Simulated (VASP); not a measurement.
Input of a VASP 6.6.1 run:

File INCAR:

```
ALGO = Normal
EDIFF = 1E-7
ENCUT = 520
GGA = PS
ISIF = 2
ISMEAR = -1
ISPIN = 2
LASPH = True
LCHARG = False
LMAXMIX = 4
LORBIT = 11
LREAL = False
LWAVE = False
MAGMOM = 2
NBANDS = 16
NELM = 150
PREC = Accurate
SIGMA = 0.05
```

KPOINTS

```
k-points
0
Gamma
  12 12 12
```

POSCAR

```
V
1.0
   -1.4739647342      1.4739647342      1.4739647342
    1.4739647342     -1.4739647342      1.4739647342
    1.4739647342      1.4739647342     -1.4739647342
V
1
Direct
    0.0000000000      0.0000000000      0.0000000000
```

Potentials or basis: VASP PAW PBE potentials, release 64 (V_sv).

Command:

```sh
$ cat potpaw_PBE.64/V_sv/POTCAR > POTCAR
$ mpirun -np 1 vasp_std > vasp.out
```

Predict the net moment.

0.00 μB per cell.

Estimate the pressure.

2.2 GPa.

Caveat: the moments typed at the start vanished in this run; the PAW data sets were made with another functional, which shifts forces and pressure a little.

Timing: the PBEsol single point behind this took 14 s of wall time on one MPI rank of Intel Xeon 6975P-C (Granite Rapids). The host was shared with other jobs.
